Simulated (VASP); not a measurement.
## Sc12H (a cell with a defect): relaxation of the atoms with PBE

Sc12H (a cell with a defect):

```
Sc H
1.0
     6.62000    0.00000    0.00000
    -4.96500    8.59963    0.00000
     0.00000    0.00000    5.27614
Sc H
12 1
Direct
  0.00000 0.00000 0.00000
  0.16667 0.22222 0.50000
  0.00000 0.33333 0.00000
  0.16667 0.55556 0.50000
  0.00000 0.66667 0.00000
  0.16667 0.88889 0.50000
  0.50000 0.00000 0.00000
  0.66667 0.22222 0.50000
  0.50000 0.33333 0.00000
  0.66667 0.55556 0.50000
  0.50000 0.66667 0.00000
  0.66667 0.88889 0.50000
  0.49121 0.00065 0.36728
```

- Program: VASP 6.6.1
- Task: relaxation of the atoms
- Functional: PBE
- Potentials or basis: VASP PAW PBE potentials, release 64 (Sc_sv, H)
- Cutoff: 520 eV
- k mesh: 3 × 2 × 3
- Occupations: fermi-dirac, width 0.05 eV
- Spin: no spin polarisation
- Dipole correction: no
- Further INCAR settings: ALGO = Normal; EDIFF = 1e-06; IBRION = 2; EDIFFG = -0.08; NSW = 45

* Energy gained by relaxing: 4.6 meV/atom
* Ionic steps: 6
* Pressure after relaxing: -0.3 GPa
* Largest force after relaxing: 0.064 eV/Å
* Band gap on the k mesh: zero (an odd number of electrons rules out a gap without spin polarisation)

Forces on the atoms (eV/Å):
```
Sc  -0.002 -0.011 -0.022
Sc   0.002 -0.016 -0.056
Sc  -0.015  0.012 -0.018
Sc   0.002  0.022 -0.038
Sc  -0.021  0.000 -0.026
Sc   0.025  0.003  0.034
Sc   0.005  0.002  0.035
Sc   0.002 -0.012  0.052
Sc  -0.001 -0.002 -0.018
Sc  -0.009 -0.005 -0.032
Sc   0.008 -0.001 -0.014
Sc  -0.012 -0.003  0.041
H    0.017  0.010  0.061
```

Stress tensor (GPa, compression positive):
```
 0.02 -0.01  0.00
-0.01  0.05 -0.02
 0.00 -0.02 -0.86
```

The path:
```
step  energy change (eV)  largest force (eV/Å)  pressure (GPa)
   1              0.0000                0.6116           -0.23
   2             -0.0219                0.4578           -0.24
   3             -0.0467                0.2017           -0.23
   4             -0.0471                0.2464           -0.23
   5             -0.0547                0.1430           -0.24
   6             -0.0599                0.0638           -0.26
```

Final structure:
```yaml
crystal:
  lattice:
    - [6.62000, 0.00000, 0.00000]
    - [-4.96500, 8.59963, 0.00000]
    - [0.00000, 0.00000, 5.27614]
  atoms:
    - { symbol: Sc, position: [0.99903, 0.99949, 0.99568] }
    - { symbol: Sc, position: [0.16644, 0.22293, 0.50059] }
    - { symbol: Sc, position: [0.99943, 0.33306, 0.99849] }
    - { symbol: Sc, position: [0.16693, 0.55541, 0.49961] }
    - { symbol: Sc, position: [0.00006, 0.66678, 0.99750] }
    - { symbol: Sc, position: [0.16192, 0.88748, 0.49358] }
    - { symbol: Sc, position: [0.49890, 0.00003, 0.00705] }
    - { symbol: Sc, position: [0.66840, 0.22527, 0.49360] }
    - { symbol: Sc, position: [0.49997, 0.33298, 0.99802] }
    - { symbol: Sc, position: [0.66429, 0.55417, 0.49890] }
    - { symbol: Sc, position: [0.50094, 0.66763, 0.99737] }
    - { symbol: Sc, position: [0.66670, 0.88821, 0.49336] }
    - { symbol: H, position: [0.49820, 0.00055, 0.39352] }
```

Levels at points of the mesh, in eV from the Fermi level:
```csv
k point,band 64,band 65,band 66,band 67,band 68,band 69
"(0.00, 0.00, 0.00)",-0.52,-0.47,-0.41,-0.28,-0.28,0.02
"(0.00, 0.50, 0.00)",-0.54,-0.47,-0.28,-0.28,-0.27,-0.04
```

Wall time 7.7 min on 4 MPI ranks on Intel(R) Xeon(R) 6975P-C (Granite Rapids) (shared host), peak memory 0.5 GiB a rank.

Caveat: the k points lie up to 0.40 Å⁻¹ apart, too coarse for converged energies and pressures of a metal; the relaxation stopped at a loose force limit of 0.08 eV/Å, so its end isn't a converged minimum.
